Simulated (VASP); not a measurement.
Runs of VASP 6.6.1 on Zr. The structure is that of space group P6_3/mmc (No. 194), or close to it. The cells are those of the table. 

```csv
task,cell,gap on the mesh (eV),pressure (GPa)
single point,"a = 3.179, b = 3.179, c = 5.141 Å, angles 90.0, 90.0, 120.0°, 2 atoms",none,0.1
single point,"a = 3.189, b = 3.189, c = 5.158 Å, angles 90.0, 90.0, 120.0°, 2 atoms",none,(a)
relaxation of cell and atoms,"relaxed from a = 3.232, b = 3.232, c = 5.147 Å, angles 90.0, 90.0, 120.0°, 2 atoms",none,0.1
single point,"a = 3.168, b = 3.168, c = 5.124 Å, angles 90.0, 90.0, 120.0°, 2 atoms",none,1.1
```

Alike in all rows: level PBEsol; potentials or basis VASP PAW PBE potentials, release 64 (Zr_sv); no spin polarisation; k mesh 8 × 8 × 5; cutoff (eV) 500; smearing methfessel-paxton 0.1 eV.

Question: Estimate the missing entries.

Answer: (a) -0.9.

Caveats: the PAW data sets were made with another functional, which shifts forces and pressure a little.

A k mesh can miss the band edges, and the runs leave out spin-orbit coupling on Zr.

A gap of «none» marks levels without a gap at the run's occupations.

Wall time of the runs with 2 atoms in the input: PBEsol single point (3 runs), 11 to 20 s each; PBEsol cell relaxation, 48 s. They ran on one MPI rank of Intel Xeon 8481C. Launch command: `mpirun -np 1 vasp_std > vasp.out`. Each time covers all that its run computed. The hosts were shared, so the times are rough.
